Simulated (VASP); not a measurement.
Input of a VASP 6.6.1 run:

INCAR

```
PREC     = Accurate       # precision mode
ENCUT    = 520            # plane-wave cutoff, eV
EDIFF    = 1E-6           # SCF threshold, eV
ISMEAR   = 0              # smearing method
SIGMA    = 0.1            # smearing width, eV
LREAL    = F              # projectors in reciprocal space
LASPH    = T              # aspherical terms in the spheres
NELM     = 120            # most SCF steps
ALGO     = Normal         # electronic algorithm
ISIF     = 2              # what is computed and relaxed
LWAVE    = F              # write WAVECAR
LCHARG   = T              # write CHGCAR
LDIPOL   = T            
IDIPOL   = 3            
DIPOL    = 0.5 0.5 0.500
GGA      = PE             # functional
LELF     = T              # ELF
LVHAR    = T            
LVACPOTAV= T            
NBANDS   = 11             # bands
GGA_COMPAT= F            
NELMDL   = -8
```

KPOINTS

```
regular mesh
0
Gamma
  6 6 1
```

The input POSCAR:

```
Mg2C
1.0
    2.7952542400      0.0000000000      0.0000000000
   -1.3976271200      2.4207611800      0.0000000000
    0.0000000000      0.0000000000     17.0000000000
Mg C
2 1
Direct
    0.3333333300      0.6666666700      0.4377991000
    0.6666666700      0.3333333300      0.5622009000
    0.0000000000      0.0000000000      0.5000000000
```

Potentials or basis: VASP PAW PBE potentials, release 64 (Mg, C).

Launch:

```bash
$ cat potpaw_PBE.64/Mg/POTCAR potpaw_PBE.64/C/POTCAR > POTCAR
$ mpirun -np 1 vasp_std > vasp.out
```

Question: What does it give for the largest force?

Answer: 4.007 eV/Å.

Question: Estimate the band gap on the k mesh.

Answer: Zero (bands 4 and 5 overlap by 0.55 eV).

Forces on the atoms (eV/Å):
```
Mg   0.000  0.000 -4.007
Mg   0.000  0.000  4.007
C    0.000  0.000  0.000
```

Caveat: the k points lie up to 0.43 Å⁻¹ apart, too coarse for converged energies and pressures of a metal.

Run time: the PBE single point behind this (3 atoms in its input) took 20 s on one MPI rank of Intel Xeon 8481C. The host was shared with other jobs.
